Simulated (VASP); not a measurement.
A run of VASP 6.6.1 is set up as follows.

File POSCAR:

```
Lu
1.0
   -2.0239378447      2.0239378447      2.0239378447
    2.0239378447     -2.0239378447      2.0239378447
    2.0239378447      2.0239378447     -2.0239378447
Lu
1
Direct
    0.0000000000      0.0000000000      0.0000000000
```

Contents of INCAR.step1:

```
  ALGO = Normal
  EDIFF = 1E-4
  ENCUT = 520
  GGA = PE
  ISMEAR = -1
  LASPH = T
  LCHARG = F
  LREAL = F
  LWAVE = T
  NBANDS = 18
  NELM = 80
  PREC = Accurate
  SIGMA = 0.1
```

INCAR.step2

```
  ALGO = Normal
  EDIFF = 1E-7
  ENCUT = 520
  ISIF = 2
  ISMEAR = -1
  ISTART = 1
  LASPH = T
  LCHARG = F
  LMIXTAU = T
  LREAL = F
  LWAVE = F
  METAGGA = R2SCAN
  NBANDS = 18
  NELM = 80
  PREC = Accurate
  SIGMA = 0.1
```

File KPOINTS:

```
k-points
0
Gamma
  13 13 13
```

Potentials or basis: VASP PAW PBE potentials, release 64 (Lu).

The run is started by

```bash
$ cat potpaw_PBE.64/Lu/POTCAR > POTCAR
$ cp INCAR.step1 INCAR
$ mpirun -np 1 vasp_std > vasp.out
$ cp INCAR.step2 INCAR
$ mpirun -np 1 vasp_std > vasp.out
```

What does it give for the band gap on the k mesh?

Zero (an odd number of electrons rules out a gap without spin polarisation).

What does it give for the pressure?

-4.2 GPa.

Caveat: the cell stands under tension; the PAW data sets were made with another functional, which shifts forces and pressure a little; spin-orbit coupling is left out, which moves the levels of the heavy elements.

Timing: the r2SCAN single point behind this took 7.6 min on one MPI rank of Intel Xeon 8259CL. The host was shared with other jobs, which can slow a run.
